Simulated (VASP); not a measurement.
# Se (I4_1/amd) in VASP: a series of runs

The runs below take Se through single point, with PBE.

Program: VASP 6.6.1. These are calculated values, not measurements. Logs are shortened: lines on timing, memory, paths and dates and some standing lists are left out, and cuts for length are marked.

## 1. The cell of the first run

It takes space group I4_1/amd (No. 141, tetragonal). Conventional cell: a = 5.682 Å, b = 5.682 Å, c = 2.741 Å, α = 90.00°, β = 90.00°, γ = 90.00°. Within 3.6 Å of Se (site symmetry -4m2) lie 10 Se at 2.74 to 3.51 Å.

## 2. Single point, PBE

INCAR reads:

```
PREC = Accurate
ENCUT = 520
EDIFF = 1E-6
ISMEAR = -1
SIGMA = 0.1
LREAL = False
LASPH = True
NELM = 80
ALGO = Normal
ISIF = 2
LWAVE = False
LCHARG = False
GGA = PE
NBANDS = 13
```

KPOINTS reads:

```
regular mesh
0
Gamma
  15 15 15
```

POSCAR reads:

```
Se
1.0
   -2.8409581177      2.8409581177      1.3702518528
    2.8409581177     -2.8409581177      1.3702518528
    2.8409581177      2.8409581177     -1.3702518528
Se
2
Direct
   -0.3750000000     -0.1250000000     -0.2500000000
    0.3750000000      0.1250000000      0.2500000000
```

Potentials or basis: VASP PAW PBE potentials, release 64 (Se).

Run with:

```sh
cat potpaw_PBE.64/Se/POTCAR > POTCAR
mpirun -np 1 vasp_std > vasp.out
```

OUTCAR:

```text
PREC = Accurate
   ENCUT = 520
   EDIFF = 1E-6
   ISMEAR = -1
   LREAL = False
   LASPH = True
   NELM = 80
   ISIF = 2
   GGA = PE

 ion  position               nearest neighbor table
   1  0.625  0.875  0.750-
   2  0.375  0.125  0.250-

  LATTYP: Found a body centered tetragonal cell.
 ALAT       =     5.6819162354
 C/A-ratio  =     0.4823203286

  Lattice vectors:

 A1 = (  -2.8409581177,   2.8409581177,   1.3702518528)
 A2 = (   2.8409581177,  -2.8409581177,   1.3702518528)
 A3 = (   2.8409581177,   2.8409581177,  -1.3702518528)

Analysis of symmetry for initial positions (statically):
=====================================================================
 Subroutine PRICEL returns:
 Original cell was already a primitive cell.

 Routine SETGRP: Setting up the symmetry group for a
 body centered tetragonal supercell.

 Subroutine GETGRP returns: Found 16 space group operations
 (whereof  4 operations were pure point group operations)
 out of a pool of 16 trial point group operations.

The static configuration has the point symmetry C_2h.
 The point group associated with its full space group is D_4h.

Analysis of symmetry for dynamics (positions and initial velocities):
=====================================================================
 Subroutine PRICEL returns:
 Original cell was already a primitive cell.

 Routine SETGRP: Setting up the symmetry group for a
 body centered tetragonal supercell.

 Subroutine GETGRP returns: Found 16 space group operations
 (whereof  4 operations were pure point group operations)
 out of a pool of 16 trial point group operations.

The dynamic configuration has the point symmetry C_2h.
 The point group associated with its full space group is D_4h.

 Subroutine INISYM returns: Found 16 space group operations
 (whereof  4 operations are pure point group operations),
 and found     1 'primitive' translations

----------------------------------------------------------------------------------------

                                     Primitive cell

  volume of cell :      44.2374

  direct lattice vectors                    reciprocal lattice vectors
    -2.840958118  2.840958118  1.370251853     0.000000000  0.175996963  0.364896423
     2.840958118 -2.840958118  1.370251853     0.175996963  0.000000000  0.364896423
     2.840958118  2.840958118 -1.370251853     0.175996963  0.175996963  0.000000000

  length of vectors
     4.244958915  4.244958915  4.244958915     0.405122612  0.405122612  0.248897292

  position of ions in fractional coordinates (direct lattice)
     0.625000000  0.875000000  0.750000000
     0.375000000  0.125000000  0.250000000

  ion indices of the primitive-cell ions
   primitive index   ion index
                 1           1
                 2           2

----------------------------------------------------------------------------------------

 KPOINTS: regular mesh

Automatic generation of k-mesh.
 Grid dimensions read from file:
 generate k-points for:   15   15   15

 Generating k-lattice:

  Cartesian coordinates                     Fractional coordinates (reciprocal lattice)
     0.000000000  0.011733131  0.024326428     0.066666667  0.000000000 -0.000000000
     0.011733131  0.000000000  0.024326428     0.000000000  0.066666667 -0.000000000
     0.011733131  0.011733131  0.000000000     0.000000000  0.000000000  0.066666667

  Length of vectors
     0.027008174  0.027008174  0.016593153

  Shift w.r.t. Gamma in fractional coordinates (k-lattice)
     0.000000000  0.000000000  0.000000000

 Subroutine IBZKPT returns following result:
 ===========================================

 Found    288 irreducible k-points:

 Following reciprocal coordinates:
            Coordinates               Weight
  0.000000  0.000000  0.000000      1.000000
  0.066667  0.000000 -0.000000      8.000000
  0.133333  0.000000 -0.000000      8.000000
  0.200000  0.000000 -0.000000      8.000000
  0.266667  0.000000 -0.000000      8.000000
  0.333333  0.000000 -0.000000      8.000000
[... 16 lines left out ...]
  0.133333  0.133333 -0.000000      8.000000
  0.200000  0.133333 -0.000000     16.000000
 [... further k-points ...]
   k-points           NKPTS =    288   k-points in BZ     NKDIM =    288   number of bands    NBANDS=     13
   number of dos      NEDOS =    301   number of ions     NIONS =      2
   total plane-waves  NPLWV =  32768
   dimension x,y,z NGX =    32 NGY =   32 NGZ =   32
   dimension x,y,z NGXF=    64 NGYF=   64 NGZF=   64
   ions per type =               2
   NGX,Y,Z   is equivalent  to a cutoff of  12.53, 12.53, 12.53 a.u.
   NGXF,Y,Z  is equivalent  to a cutoff of  25.06, 25.06, 25.06 a.u.
 SYSTEM =  unknown system
   PREC   = accura    normal or accurate (medium, high low for compatibility)
   ISTART =      0    job   : 0-new  1-cont  2-samecut
   ICHARG =      2    charge: 1-file 2-atom 10-const
   ISPIN  =      1    spin polarized calculation?
   LNONCOLLINEAR =      F non collinear calculations
   LSORBIT =      F    spin-orbit coupling
   LASPH  =      T    aspherical Exc in radial PAW
   ENCUT  =  520.0 eV  38.22 Ry    6.18 a.u.   7.89  7.89  7.89*2*pi/ulx,y,z
   NELM   =     80;   NELMIN=  2; NELMDL= -5     # of ELM steps
   EDIFF  = 0.1E-05   stopping-criterion for ELM
   LREAL  =      F    real-space projection
   EDIFFG = 0.1E-04   stopping-criterion for IOM
   NSW    =      0    number of steps for IOM
   IBRION =     -1    ionic relax: 0-MD 1-quasi-New 2-CG
   NFREE  =      0    steps in history (QN), initial steepest desc. (CG)
   ISIF   =      2    stress and relaxation
   ISYM   =      2    0-nonsym 1-usesym 2-fastsym
   POTIM  = 0.5000    time-step for ionic-motion
   TEBEG  =    0.0;   TEEND  =   0.0 temperature during run
   PSTRESS=    0.0 pullay stress
   NELECT =      12.0000    total number of electrons
   NUPDOWN=      -1.0000    fix difference up-down
   EMIN   =  10.00;   EMAX   =-10.00  energy-range for DOS
   EFERMI =   0.00;   METHOD = LEGACY
   ISMEAR =    -1;   SIGMA  =   0.10  broadening in eV -4-tet -1-fermi 0-gaus
   EFERMI_NEDOS =   21; number of points for ismear=-14 and -15
   IALGO  =     38    algorithm
   IMIX   =      4    mixing-type and parameters
     AMIX     =   0.40;   BMIX     =  1.00
     AMIX_MAG =   1.60;   BMIX_MAG =  1.00
  volume/ion in A,a.u.               =      22.12       149.26
  Fermi-wavevector in a.u.,A,eV,Ry     =   1.059754  2.002645 15.280423  1.123079
  Thomas-Fermi vector in A             =   2.195111
   LORBIT       =      0    0 simple, 1 ext, 2 COOP (PROOUT), +10 PAW based schemes
   GGA     = PE    functional components
   LHFCALC =     F    Hartree Fock is set to
   AEXX    =    0.0000 exact exchange contribution
   IVDW    =     0    specifies the selected vdW correction
   LEPSILON=     F    determine dielectric tensor
   LRPA    =     F    only Hartree local field effects (RPA)
 non-spin polarized calculation
  energy-cutoff  :      520.00
  volume of cell :       44.24
 maximum number of plane-waves:      1217
   NGX = 15   NGY = 15   NGZ = 15

 number of electron      11.9999997 magnetization

 Free energy of the ion-electron system (eV)
  ---------------------------------------------------
  ext. energy  EPLUGINS =         0.00000000
  ---------------------------------------------------
  free energy    TOTEN  =        -6.24296351 eV

  energy without entropy =       -6.20161708  energy(sigma->0) =       -6.22229029

 E-fermi :   4.9223     XC(G=0): -10.0695

 val. band max:        4.9152179822   @ k =  -0.4667   0.4667   0.2000
 cond. band min:       4.9254418078   @ k =   0.1333   0.1333   0.1333
 fundamental gap:      0.0102238256
 Fermi energy:         4.9222879766

 k-point     1 :       0.0000    0.0000    0.0000
  band No.  band energies     occupation
      1     -11.1939      2.00000
      2      -7.4176      2.00000
      3      -0.0852      2.00000
      4      -0.0852      2.00000
      5       5.8276      0.00023
      6       5.8276      0.00023
      7       7.8241      0.00000
      8       8.3075      0.00000
      9       8.3555      0.00000
     10      12.3882      0.00000
     11      12.7632      0.00000
     12      15.8686      0.00000
     13      15.9661      0.00000

 k-point     2 :       0.0667    0.0000   -0.0000
  band No.  band energies     occupation
      1     -11.1029      2.00000
      2      -7.3811      2.00000
      3      -0.0459      2.00000
      4       0.0497      2.00000
      5       5.6889      0.00094
      6       5.8732      0.00015
      7       7.6438      0.00000
      8       7.6659      0.00000
      9       7.9776      0.00000
     10      12.5542      0.00000
     11      12.9413      0.00000
     12      16.6517      0.00000
     13      16.7579      0.00000

 k-point     3 :       0.1333    0.0000   -0.0000
  band No.  band energies     occupation
      1     -10.8322      2.00000
      2      -7.2705      2.00000
      3       0.0737      2.00000
      4       0.4427      2.00000
      5       5.2701      0.05989
      6       5.9938      0.00004
      7       6.1494      0.00001
      8       6.2310      0.00000
      9       8.4310      0.00000
     10      12.9069      0.00000
     11      13.4469      0.00000
     12      15.7009      0.00000
     13      16.0016      0.00000
[... 305 lines left out ...]
 k-point    23 :       0.1333    0.1333   -0.0000
  band No.  band energies     occupation
      1      -9.9053      2.00000
      2      -6.6656      2.00000
      3       1.0157      2.00000
      4       1.0578      2.00000
      5       2.6874      2.00000
      6       2.7660      2.00000
      7       5.7473      0.00052
      8       5.7999      0.00031
      9       9.6503      0.00000
     10      12.2451      0.00000
     11      12.3262      0.00000
     12      14.8019      0.00000
     13      15.1515      0.00000

 k-point    24 :       0.2000    0.1333   -0.0000
  band No.  band energies     occupation
      1      -9.2360      2.00000
      2      -6.3572      2.00000
      3       0.8040      2.00000
      4       1.2198      2.00000
      5       1.5672      2.00000
      6       2.0317      2.00000
      7       5.5169      0.00522
      8       5.8065      0.00029
      9      10.4176      0.00000
     10      11.3493      0.00000
     11      11.8326      0.00000
     12      15.4036      0.00000
     13      16.2782      0.00000

 [... further k-points ...]

------------------------ aborting loop because EDIFF is reached ----------------------------------------

  FORCE on cell =-STRESS in cart. coord.  units (eV):
  Direction    XX          YY          ZZ          XY          YZ          ZX
  --------------------------------------------------------------------------------------
  -------------------------------------------------------------------------------------
  Total        0.4507863      0.4507863      0.4477677      0.0000000     -0.0000000     -0.0000000
  in kB       16.3264307     16.3264307     16.2171025      0.0000000     -0.0000000     -0.0000000
  external PRESSURE =      16.2899879 kB  Pullay stress =       0.0000000 kB

 VOLUME and BASIS-vectors are now :
 -----------------------------------------------------------------------------
  energy-cutoff  :      520.00
  volume of cell :       44.24
      direct lattice vectors                 reciprocal lattice vectors
    -2.840958118  2.840958118  1.370251853     0.000000000  0.175996963  0.364896423
     2.840958118 -2.840958118  1.370251853     0.175996963  0.000000000  0.364896423
     2.840958118  2.840958118 -1.370251853     0.175996963  0.175996963  0.000000000

 POSITION                                       TOTAL-FORCE (eV/Angst)
 -----------------------------------------------------------------------------------
      2.84096      1.42048      1.02769        -0.000000      0.000000      0.000000
     -0.00000      1.42048      0.34256         0.000000     -0.000000     -0.000000
 -----------------------------------------------------------------------------------
    total drift:                                0.000000     -0.000000      0.000000

  FREE ENERGIE OF THE ION-ELECTRON SYSTEM (eV)
  ---------------------------------------------------
  free  energy   TOTEN  =        -6.2429635064 eV

  energy  without entropy=       -6.2016170832  energy(sigma->0) =       -6.22229029
```

It took 87 s on 1 thread of Intel Xeon 8481C, shared host; peak memory 0.27 GiB.

Results:

```yaml
Free_energy: -6.2430 eV
Pressure: 1.6 GPa
Band_gap_on_the_k_mesh: zero (bands 6 and 7 overlap by 3.64 eV)
```

## 3. Single point, PBE

INCAR reads:

```
SYSTEM = Se
PREC = Accurate
ENCUT = 520
EDIFF = 1E-7
ISMEAR = -1
SIGMA = 0.1
LREAL = .FALSE.
LASPH = .TRUE.
NELM = 100
ALGO = Normal
ISIF = 2
LWAVE = .FALSE.
LCHARG = .TRUE.
GGA = PE
LELF = .TRUE.
LVHAR = .TRUE.
NBANDS = 13
```

KPOINTS reads:

```
Automatic mesh
0
G
  15 15 15
  0 0 0
```

POSCAR is that of step 2.

Potentials or basis: VASP PAW PBE potentials, release 64 (Se).

Run with:

```sh
cat potpaw_PBE.64/Se/POTCAR > POTCAR
mpirun -np 1 vasp_std > vasp.out
```

OUTCAR:

```text
SYSTEM = Se
   PREC = Accurate
   ENCUT = 520
   EDIFF = 1E-7
   ISMEAR = -1
   LREAL = .FALSE.
   LASPH = .TRUE.
   NELM = 100
   ISIF = 2
   GGA = PE

 ion  position               nearest neighbor table
   1  0.625  0.875  0.750-
   2  0.375  0.125  0.250-

  LATTYP: Found a body centered tetragonal cell.
 ALAT       =     5.6819162354
 C/A-ratio  =     0.4823203286

  Lattice vectors:

[... 568 lines left out ...]
     13      16.2783      0.00000

 [... further k-points ...]

------------------------ aborting loop because EDIFF is reached ----------------------------------------

  FORCE on cell =-STRESS in cart. coord.  units (eV):
  Direction    XX          YY          ZZ          XY          YZ          ZX
  --------------------------------------------------------------------------------------
  -------------------------------------------------------------------------------------
  Total        0.4491491      0.4491491      0.4474969      0.0000000     -0.0000000     -0.0000000
  in kB       16.2671354     16.2671354     16.2072967      0.0000000     -0.0000000     -0.0000000
  external PRESSURE =      16.2471891 kB  Pullay stress =       0.0000000 kB

 VOLUME and BASIS-vectors are now :
 -----------------------------------------------------------------------------
  energy-cutoff  :      520.00
  volume of cell :       44.24
      direct lattice vectors                 reciprocal lattice vectors
    -2.840958118  2.840958118  1.370251853     0.000000000  0.175996963  0.364896423
     2.840958118 -2.840958118  1.370251853     0.175996963  0.000000000  0.364896423
     2.840958118  2.840958118 -1.370251853     0.175996963  0.175996963  0.000000000

 POSITION                                       TOTAL-FORCE (eV/Angst)
 -----------------------------------------------------------------------------------
      2.84096      1.42048      1.02769         0.000000     -0.000000     -0.000000
     -0.00000      1.42048      0.34256        -0.000000      0.000000      0.000000
 -----------------------------------------------------------------------------------
    total drift:                                0.000000     -0.000000      0.000000

  FREE ENERGIE OF THE ION-ELECTRON SYSTEM (eV)
  ---------------------------------------------------
  free  energy   TOTEN  =        -6.2429634821 eV

  energy  without entropy=       -6.2016172526  energy(sigma->0) =       -6.22229037
```

OSZICAR:

```text
N       E                     dE             d eps       ncg     rms          rms(c)
DAV:   1     0.461937203752E+02    0.46194E+02   -0.51796E+03  7488   0.790E+02
DAV:   2    -0.375056405666E+01   -0.49944E+02   -0.47309E+02 10618   0.128E+02
DAV:   3    -0.622227531681E+01   -0.24717E+01   -0.24480E+01  9401   0.303E+01
DAV:   4    -0.623587228423E+01   -0.13597E-01   -0.13590E-01  8677   0.263E+00
DAV:   5    -0.623592001362E+01   -0.47729E-04   -0.47729E-04  9418   0.162E-01    0.504E+00
DAV:   6    -0.623986509659E+01   -0.39451E-02   -0.16386E-03  8633   0.290E-01    0.301E+00
DAV:   7    -0.624290661560E+01   -0.30415E-02   -0.35350E-03  8678   0.431E-01    0.647E-02
DAV:   8    -0.624295743875E+01   -0.50823E-04   -0.11442E-04  9258   0.709E-02    0.117E-02
DAV:   9    -0.624296309171E+01   -0.56530E-05   -0.69626E-06  8933   0.172E-02    0.492E-03
DAV:  10    -0.624296351151E+01   -0.41980E-06   -0.14871E-06  8768   0.758E-03    0.120E-03
DAV:  11    -0.624296348206E+01    0.29449E-07   -0.84797E-08  6319   0.176E-03
   1 F= -.62429635E+01 E0= -.62222904E+01  d E =-.413462E-01
```

Wall time 1.7 min (1 thread of Intel Xeon 6975P-C (Granite Rapids), shared host); peak memory 0.27 GiB.

Results:

- Free energy: -6.2430 eV
- Pressure: 1.6 GPa
- Band gap on the k mesh: zero (bands 6 and 7 overlap by 3.64 eV)

Levels at points of the mesh, in eV from the Fermi level:
```csv
k point,band 2,band 3,band 4,band 5,band 6,band 7,band 8,band 9,band 10,band 11
"(0.00, 0.00, 0.00)",-12.34,-5.01,-5.01,0.91,0.91,2.90,3.39,3.43,7.47,7.84
```
